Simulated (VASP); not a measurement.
Set up this calculation in VASP 6.6.1, as the native input.

```yaml
Task: single point
Functional: r2SCAN
Potentials_or_basis: VASP PAW PBE potentials, release 64 (Yb)
Cutoff: 520 eV
k_mesh: 10 × 10 × 10
Occupations: fermi-dirac, width 0.1 eV
Spin: no spin polarisation
Dipole_correction: no
Further_INCAR_settings: ALGO = Normal; EDIFF = 1e-06; NBANDS = 18
```

The system is Yb.

```
CELL_PARAMETERS angstrom
-2.03867 2.03867 2.03867
2.03867 -2.03867 2.03867
2.03867 2.03867 -2.03867
ATOMIC_POSITIONS crystal
Yb 0.00000 0.00000 0.00000
```

This isn't the form of Yb at room conditions, which is fcc.

One way to write it, as run:

POSCAR

```
Yb
1.0
   -2.0386685962      2.0386685962      2.0386685962
    2.0386685962     -2.0386685962      2.0386685962
    2.0386685962      2.0386685962     -2.0386685962
Yb
1
Direct
    0.0000000000      0.0000000000      0.0000000000
```

INCAR.step1

```
ALGO = Normal ; EDIFF = 1E-4
ENCUT = 520 ; GGA = PE
ISMEAR = -1 ; LASPH = T
LCHARG = F ; LREAL = F
LWAVE = T ; NBANDS = 18
NELM = 100 ; PREC = Accurate
SIGMA = 0.1
```

INCAR.step2

```
ALGO = Normal ; EDIFF = 1E-6
ENCUT = 520 ; ISIF = 2
ISMEAR = -1 ; ISTART = 1
LASPH = T ; LCHARG = F
LMIXTAU = T ; LREAL = F
LWAVE = F ; METAGGA = R2SCAN
NBANDS = 18 ; NELM = 100
PREC = Accurate ; SIGMA = 0.1
```

KPOINTS

```
k-points
0
Gamma
  10 10 10
```

Potentials or basis: VASP PAW PBE potentials, release 64 (Yb).

The run is started by

```sh
$ cat potpaw_PBE.64/Yb/POTCAR > POTCAR
$ cp INCAR.step1 INCAR
$ mpirun -np 1 vasp_std > vasp.out
$ cp INCAR.step2 INCAR
$ mpirun -np 1 vasp_std > vasp.out
```

It gave:

- Pressure: -0.3 GPa
- Band gap on the k mesh: zero (bands 12 and 13 overlap by 0.63 eV)

Caveat: the PAW data sets were made with another functional, which shifts forces and pressure a little; spin-orbit coupling is left out, which moves the levels of the heavy elements.

Run time: 88 s on 1 thread of Intel(R) Xeon(R) 6975P-C (Granite Rapids), with other jobs on the host, peak memory 0.19 GiB.
